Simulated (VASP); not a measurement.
Runs of VASP 6.6.1 on Li. The structure is that of space group P6_3/mmc (No. 194), or close to it. The cells are those of the table. This isn't the form of Li at room conditions, which is bcc.

```tsv
task	cell	gap on the mesh (eV)	pressure (GPa)
relaxation of cell and atoms	relaxed from a = 3.111, b = 3.111, c = 5.093 Å, angles 90.0, 90.0, 120.0°, 2 atoms	none	0.0
single point	a = 2.844, b = 2.844, c = 4.521 Å, angles 90.0, 90.0, 120.0°, 2 atoms	none	(a)
single point	a = 2.717, b = 2.717, c = 4.298 Å, angles 90.0, 90.0, 120.0°, 2 atoms	none	9.8
relaxation of cell and atoms	relaxed to 10 GPa from a = 3.111, b = 3.111, c = 5.093 Å, angles 90.0, 90.0, 120.0°, 2 atoms	none	9.9
single point	a = 2.562, b = 2.562, c = 4.030 Å, angles 90.0, 90.0, 120.0°, 2 atoms	none	19.6
```

Alike in all rows: level PBEsol; potentials or basis VASP PAW PBE potentials, release 64 (Li_sv); no spin polarisation; k mesh 8 × 8 × 5; cutoff (eV) 750; smearing fermi-dirac 0.1 eV.

Task: Estimate the missing entries.

Result: (a) 4.8.

Caveats: the PAW data sets were made with another functional, which shifts forces and pressure a little; the cell stands under pressure (at least some runs); the cell is relaxed towards a set pressure, so the run minimises the enthalpy, not the energy (at least some runs).

A gap of «none» marks levels without a gap at the run's occupations.

Wall time of the runs with 2 atoms in the input: PBEsol single point (3 runs), 7.3 to 12 s each; PBEsol cell relaxation (2 runs), 30 to 50 s each. They ran on one MPI rank of Intel Xeon (Emerald Rapids) or Intel Xeon 8481C. Launch command: `mpirun -np 1 vasp_std > vasp.out`. The times give a sense of scale, and aren't a controlled comparison. The hosts were shared with other jobs.
